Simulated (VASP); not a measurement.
Input of a VASP 6.6.1 run:

The input INCAR:

```
SYSTEM = CoO
PREC = Accurate
ENCUT = 520
EDIFF = 1E-6
ISMEAR = -1
SIGMA = 0.17
LREAL = .FALSE.
LASPH = .TRUE.
NELM = 120
ALGO = Normal
ISIF = 2
LWAVE = .FALSE.
LCHARG = .FALSE.
GGA = PS
NBANDS = 74
GGA_COMPAT = .FALSE.
```

Contents of KPOINTS:

```
Automatic mesh
0
G
  3 3 3
  0 0 0
```

Contents of POSCAR:

```
CoO
1.0
   -3.2044400000     -1.8500840000      5.1329420000
    3.2044400000     -1.8500840000      5.1329420000
    0.0000000000      3.7001680000      5.1329420000
Co O
8 8
Direct
    0.9372306192      1.0357189667      0.8459406334
    0.5278424825      0.5244409521      0.4826842311
    0.4666598309      0.5403388513      0.9069134563
    1.1351028329      1.0594577904      0.2254550324
    0.6318726989      1.0519148903      0.2725953195
    1.0041089849      0.5212477049      0.9354542837
    1.1764327448      0.5087029698      0.4111279876
    0.5502734974      1.0333220176      0.8466871571
    0.5262437282      0.3569473769      0.2380372276
    0.9070447072      0.8822665868      0.7125287814
    1.0093613209      0.8534838509      0.2199954291
    0.3563350403      0.3904439642      0.7983972316
    0.9321352657      0.3584624867      0.6454069794
    0.4934039402      0.8536852999      0.2522664511
    0.4367407903      0.9035930328      0.7493254795
    0.8769688936      0.3638059073      0.2579173721
```

Potentials or basis: VASP PAW PBE potentials, release 64 (Co, O).

The run is started by

```bash
$ cat potpaw_PBE.64/Co/POTCAR potpaw_PBE.64/O/POTCAR > POTCAR
$ mpirun -np 1 vasp_std > vasp.out
```

(1) Predict the pressure.

(2) What does it give for the largest force?

## Answers

(1) -12.1 GPa.

(2) 4.089 eV/Å.

Caveat: the k points lie up to 0.40 Å⁻¹ apart; the PAW data sets were made with another functional, which shifts forces and pressure a little; the run has no spin polarisation.

The PBEsol single point behind this (16 atoms in its input) took 5.9 min on one MPI rank of AMD EPYC 9R45 (Zen 5). The host was shared with other jobs, which can slow a run.
